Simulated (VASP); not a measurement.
# IrPt2 (P6/mmm) in VASP: single point with PBE

Aim: the single point of IrPt2 with PBE.

Everything below comes from runs of VASP 6.6.1. Logs are shortened: lines on timing, memory, paths and dates and some standing lists are left out, and cuts for length are marked.

## 1. The cell of the first run

Symmetry: P6/mmm, No. 191, hexagonal system. The conventional cell has a = 4.496 Å, b = 4.496 Å, c = 2.684 Å, α = 90.00°, β = 90.00°, γ = 120.00°. Within 3.5 Å of Ir (site symmetry 6/mmm) lie 2 Ir at 2.68 Å and 12 Pt at 2.92 Å. Within 3.4 Å of Pt (site symmetry -6m2) lie 5 Pt at 2.60 to 2.68 Å and 6 Ir at 2.92 Å.

The cell was generated, and may not be a known phase.

## 2. Single point, PBE

INCAR reads:

```
  PREC = Accurate
  ENCUT = 570
  EDIFF = 1E-6
  ISMEAR = 0
  SIGMA = 0.2
  LREAL = F
  LASPH = T
  NELM = 120
  ALGO = Normal
  ISIF = 2
  LWAVE = F
  LCHARG = F
  GGA = PE
  NBANDS = 34
  GGA_COMPAT = F
```

KPOINTS reads:

```
Automatic mesh
0
Gamma
  6 6 5
```

POSCAR reads:

```
IrPt2
1.0
    4.4963293988     -0.0000000033      0.0000000000
   -2.2481646966      3.8939354848      0.0000000000
    0.0000000000      0.0000000000      2.6837042581
Ir Pt
1 2
Direct
    0.0000000000      0.0000000000      0.5000000000
    0.3333333333      0.6666666667      0.0000000000
    0.6666666667      0.3333333333      0.0000000000
```

Potentials or basis: VASP PAW PBE potentials, release 64 (Ir_sv_GW, Pt_sv_GW).

Command:

```sh
$ cat potpaw_PBE.64/Ir_sv_GW/POTCAR potpaw_PBE.64/Pt_sv_GW/POTCAR > POTCAR
$ mpirun -np 1 vasp_std > vasp.out
```

OUTCAR:

```text
PREC = Accurate
   ENCUT = 570
   EDIFF = 1E-6
   ISMEAR = 0
   LREAL = F
   LASPH = T
   NELM = 120
   ISIF = 2
   GGA = PE

 ion  position               nearest neighbor table
   1  0.000  0.000  0.500-   2 2.92   3 2.92   2 2.92   3 2.92   3 2.92   3 2.92   2 2.92   2 2.92
                             3 2.92   3 2.92   2 2.92   2 2.92
   2  0.333  0.667  0.000-   3 2.60   3 2.60   3 2.60   1 2.92   1 2.92   1 2.92   1 2.92   1 2.92
                             1 2.92
   3  0.667  0.333  0.000-   2 2.60   2 2.60   2 2.60   1 2.92   1 2.92   1 2.92   1 2.92   1 2.92
                             1 2.92

  LATTYP: Found a hexagonal cell.
 ALAT       =     4.4963293988
 C/A-ratio  =     0.5968655808

  Lattice vectors:

 A1 = (   4.4963293988,  -0.0000000033,   0.0000000000)
 A2 = (  -2.2481646966,   3.8939354848,   0.0000000000)
 A3 = (   0.0000000000,   0.0000000000,   2.6837042581)

Analysis of symmetry for initial positions (statically):
=====================================================================
 Subroutine PRICEL returns:
 Original cell was already a primitive cell.

 Routine SETGRP: Setting up the symmetry group for a
 hexagonal supercell.

 Subroutine GETGRP returns: Found 24 space group operations
 (whereof 24 operations were pure point group operations)
 out of a pool of 24 trial point group operations.

The static configuration has the point symmetry D_6h.

Analysis of symmetry for dynamics (positions and initial velocities):
=====================================================================
 Subroutine PRICEL returns:
 Original cell was already a primitive cell.

 Routine SETGRP: Setting up the symmetry group for a
 hexagonal supercell.

 Subroutine GETGRP returns: Found 24 space group operations
 (whereof 24 operations were pure point group operations)
 out of a pool of 24 trial point group operations.

The dynamic configuration has the point symmetry D_6h.

 Subroutine INISYM returns: Found 24 space group operations
 (whereof 24 operations are pure point group operations),
 and found     1 'primitive' translations

----------------------------------------------------------------------------------------

                                     Primitive cell

  volume of cell :      46.9874

  direct lattice vectors                    reciprocal lattice vectors
     4.496329399 -0.000000003  0.000000000     0.222403635  0.128404798  0.000000000
    -2.248164697  3.893935485  0.000000000     0.000000000  0.256809596  0.000000000
     0.000000000  0.000000000  2.683704258     0.000000000  0.000000000  0.372619299

  length of vectors
     4.496329399  4.496329399  2.683704258     0.256809596  0.256809596  0.372619299

  position of ions in fractional coordinates (direct lattice)
     0.000000000  0.000000000  0.500000000
     0.333333333  0.666666667  0.000000000
     0.666666667  0.333333333  0.000000000

  ion indices of the primitive-cell ions
   primitive index   ion index
                 1           1
                 2           2
                 3           3

----------------------------------------------------------------------------------------

 KPOINTS: Automatic mesh

Automatic generation of k-mesh.
 Grid dimensions read from file:
 generate k-points for:    6    6    5

 Generating k-lattice:

  Cartesian coordinates                     Fractional coordinates (reciprocal lattice)
     0.037067272  0.021400800  0.000000000     0.166666667  0.000000000  0.000000000
     0.000000000  0.042801599  0.000000000     0.000000000  0.166666667  0.000000000
     0.000000000  0.000000000  0.074523860     0.000000000  0.000000000  0.200000000

  Length of vectors
     0.042801599  0.042801599  0.074523860

  Shift w.r.t. Gamma in fractional coordinates (k-lattice)
     0.000000000  0.000000000  0.000000000

 Subroutine IBZKPT returns following result:
 ===========================================

 Found     21 irreducible k-points:

 Following reciprocal coordinates:
            Coordinates               Weight
  0.000000  0.000000  0.000000      1.000000
  0.166667  0.000000  0.000000      6.000000
  0.333333  0.000000  0.000000      6.000000
  0.500000  0.000000  0.000000      3.000000
  0.166667  0.166667  0.000000      6.000000
  0.333333  0.166667  0.000000     12.000000
[... 13 lines left out ...]
  0.333333  0.166667  0.400000     24.000000
  0.333333  0.333333  0.400000      4.000000
   k-points           NKPTS =     21   k-points in BZ     NKDIM =     21   number of bands    NBANDS=     34
   number of dos      NEDOS =    301   number of ions     NIONS =      3
   total plane-waves  NPLWV =  31104
   dimension x,y,z NGX =    36 NGY =   36 NGZ =   24
   dimension x,y,z NGXF=    72 NGYF=   72 NGZF=   48
   ions per type =               1   2
   NGX,Y,Z   is equivalent  to a cutoff of  13.31, 13.31, 14.87 a.u.
   NGXF,Y,Z  is equivalent  to a cutoff of  26.62, 26.62, 29.73 a.u.
 SYSTEM =  unknown system
   PREC   = accura    normal or accurate (medium, high low for compatibility)
   ISTART =      0    job   : 0-new  1-cont  2-samecut
   ICHARG =      2    charge: 1-file 2-atom 10-const
   ISPIN  =      1    spin polarized calculation?
   LNONCOLLINEAR =      F non collinear calculations
   LSORBIT =      F    spin-orbit coupling
   LASPH  =      T    aspherical Exc in radial PAW
   ENCUT  =  570.0 eV  41.89 Ry    6.47 a.u.   8.75  8.75  5.22*2*pi/ulx,y,z
   NELM   =    120;   NELMIN=  2; NELMDL= -5     # of ELM steps
   EDIFF  = 0.1E-05   stopping-criterion for ELM
   LREAL  =      F    real-space projection
   EDIFFG = 0.1E-04   stopping-criterion for IOM
   NSW    =      0    number of steps for IOM
   IBRION =     -1    ionic relax: 0-MD 1-quasi-New 2-CG
   NFREE  =      0    steps in history (QN), initial steepest desc. (CG)
   ISIF   =      2    stress and relaxation
   ISYM   =      2    0-nonsym 1-usesym 2-fastsym
   POTIM  = 0.5000    time-step for ionic-motion
   TEBEG  =    0.0;   TEEND  =   0.0 temperature during run
   PSTRESS=    0.0 pullay stress
   NELECT =      53.0000    total number of electrons
   NUPDOWN=      -1.0000    fix difference up-down
   EMIN   =  10.00;   EMAX   =-10.00  energy-range for DOS
   EFERMI =   0.00;   METHOD = LEGACY
   ISMEAR =     0;   SIGMA  =   0.20  broadening in eV -4-tet -1-fermi 0-gaus
   EFERMI_NEDOS =   21; number of points for ismear=-14 and -15
   IALGO  =     38    algorithm
   IMIX   =      4    mixing-type and parameters
     AMIX     =   0.40;   BMIX     =  1.00
     AMIX_MAG =   1.60;   BMIX_MAG =  1.00
  volume/ion in A,a.u.               =      15.66       105.70
  Fermi-wavevector in a.u.,A,eV,Ry     =   1.704144  3.220365 39.512769  2.904107
  Thomas-Fermi vector in A             =   2.783601
   LORBIT       =      0    0 simple, 1 ext, 2 COOP (PROOUT), +10 PAW based schemes
   GGA     = PE    functional components
   LHFCALC =     F    Hartree Fock is set to
   AEXX    =    0.0000 exact exchange contribution
   IVDW    =     0    specifies the selected vdW correction
   LEPSILON=     F    determine dielectric tensor
   LRPA    =     F    only Hartree local field effects (RPA)
 non-spin polarized calculation
 Gauss-broadening in eV      SIGMA  =   0.20
  energy-cutoff  :      570.00
  volume of cell :       46.99
 maximum number of plane-waves:      1469
 NGX is ok and might be reduce to    36

 number of electron      53.0000000 magnetization

 Free energy of the ion-electron system (eV)
  ---------------------------------------------------
  ext. energy  EPLUGINS =         0.00000000
  ---------------------------------------------------
  free energy    TOTEN  =       -20.52740412 eV

  energy without entropy =      -20.40066135  energy(sigma->0) =      -20.46403273

 E-fermi :  10.4769     XC(G=0): -13.8509

 val. band max:       10.4728510231   @ k =   0.1667   0.0000   0.4000
 cond. band min:      10.5105356018   @ k =   0.1667   0.0000   0.4000
 fundamental gap:      0.0376845787
 Fermi energy:        10.4769442345

 k-point     1 :       0.0000    0.0000    0.0000
  band No.  band energies     occupation
      1     -88.3287      2.00000
      2     -88.2874      2.00000
      3     -81.9058      2.00000
      4     -42.6372      2.00000
      5     -42.6372      2.00000
      6     -42.3046      2.00000
[... 26 lines left out ...]
     33      18.0578      0.00000
     34      18.0578      0.00000

 k-point     2 :       0.1667    0.0000    0.0000
  band No.  band energies     occupation
      1     -88.3261      2.00000
      2     -88.2892      2.00000
      3     -81.9055      2.00000
      4     -42.6441      2.00000
      5     -42.6207      2.00000
      6     -42.3204      2.00000
[... 26 lines left out ...]
     33      20.5594      0.00000
     34      20.8101      0.00000

 k-point     3 :       0.3333    0.0000    0.0000
  band No.  band energies     occupation
      1     -88.3200      2.00000
      2     -88.2958      2.00000
      3     -81.9057      2.00000
      4     -42.6581      2.00000
      5     -42.5802      2.00000
      6     -42.3608      2.00000
[... 26 lines left out ...]
     33      22.9899      0.00000
     34      23.0845      0.00000

 k-point     4 :       0.5000    0.0000    0.0000
  band No.  band energies     occupation
      1     -88.3149      2.00000
      2     -88.3011      2.00000
      3     -81.9058      2.00000
      4     -42.6648      2.00000
      5     -42.5507      2.00000
      6     -42.3905      2.00000
[... 26 lines left out ...]
     33      24.0182      0.00000
     34      24.0576      0.00000

 k-point     5 :       0.1667    0.1667    0.0000
  band No.  band energies     occupation
      1     -88.3216      2.00000
      2     -88.2936      2.00000
      3     -81.9055      2.00000
      4     -42.6558      2.00000
      5     -42.5893      2.00000
      6     -42.3526      2.00000
[... 510 lines left out ...]
 k-point    19 :       0.1667    0.1667    0.4000
  band No.  band energies     occupation
      1     -88.3058      2.00000
      2     -88.2784      2.00000
      3     -81.8825      2.00000
      4     -42.6220      2.00000
      5     -42.6030      2.00000
      6     -42.5558      2.00000
[... 26 lines left out ...]
     33      19.9409      0.00000
     34      21.3729      0.00000

 k-point    20 :       0.3333    0.1667    0.4000
  band No.  band energies     occupation
      1     -88.2990      2.00000
      2     -88.2851      2.00000
      3     -81.8825      2.00000
      4     -42.6340      2.00000
      5     -42.5903      2.00000
      6     -42.5631      2.00000
[... 26 lines left out ...]
     33      19.6962      0.00000
     34      21.4685      0.00000

 k-point    21 :       0.3333    0.3333    0.4000
  band No.  band energies     occupation
      1     -88.2920      2.00000
      2     -88.2920      2.00000
      3     -81.8824      2.00000
      4     -42.6418      2.00000
      5     -42.5768      2.00000
      6     -42.5768      2.00000
[... 26 lines left out ...]
     33      18.5086      0.00000
     34      23.9113      0.00000

------------------------ aborting loop because EDIFF is reached ----------------------------------------

  FORCE on cell =-STRESS in cart. coord.  units (eV):
  Direction    XX          YY          ZZ          XY          YZ          ZX
  --------------------------------------------------------------------------------------
  -------------------------------------------------------------------------------------
  Total       -0.3618869     -0.3618869     -0.4536755      0.0000000     -0.0000000     -0.0000000
  in kB      -12.3396227    -12.3396227    -15.4694336      0.0000000     -0.0000000     -0.0000000
  external PRESSURE =     -13.3828930 kB  Pullay stress =       0.0000000 kB

 VOLUME and BASIS-vectors are now :
 -----------------------------------------------------------------------------
  energy-cutoff  :      570.00
  volume of cell :       46.99
      direct lattice vectors                 reciprocal lattice vectors
     4.496329399 -0.000000003  0.000000000     0.222403635  0.128404798  0.000000000
    -2.248164697  3.893935485  0.000000000     0.000000000  0.256809596  0.000000000
     0.000000000  0.000000000  2.683704258     0.000000000  0.000000000  0.372619299

 POSITION                                       TOTAL-FORCE (eV/Angst)
 -----------------------------------------------------------------------------------
      0.00000      0.00000      1.34185        -0.000000      0.000000      0.000000
      0.00000      2.59596      0.00000        -0.000000      0.000000      0.000000
      2.24816      1.29798      0.00000         0.000000     -0.000000     -0.000000
 -----------------------------------------------------------------------------------
    total drift:                                0.000000      0.000000      0.000000

  FREE ENERGIE OF THE ION-ELECTRON SYSTEM (eV)
  ---------------------------------------------------
  free  energy   TOTEN  =       -20.5274041154 eV

  energy  without entropy=      -20.4006613496  energy(sigma->0) =      -20.46403273
```

Run time: 44 s. Hardware: 1 thread of AMD EPYC 7R13 (Zen 3), shared host; peak memory 0.17 GiB.

Results:

- Free energy: -20.5274 eV
- Pressure: -1.3 GPa
- Band gap on the k mesh: zero (an odd number of electrons rules out a gap without spin polarisation)

Stress tensor (GPa, compression positive):
```
-1.23  0.00  0.00
 0.00 -1.23  0.00
 0.00  0.00 -1.55
```

Levels at points of the mesh, in eV from the Fermi level:
```tsv
k point	band 25	band 26	band 27	band 28	band 29	band 30
(0.00, 0.00, 0.00)	-1.75	-1.75	0.50	0.50	5.30	5.70
(0.50, 0.00, 0.00)	-0.60	-0.53	-0.21	-0.15	0.15	0.49
```

Caveat: the k points lie up to 0.47 Å⁻¹ apart, too coarse for converged energies and pressures of a metal; spin-orbit coupling is left out, which moves the levels of the heavy elements.

The gap in the log of VASP goes by the Fermi energy; the results here count the filled bands.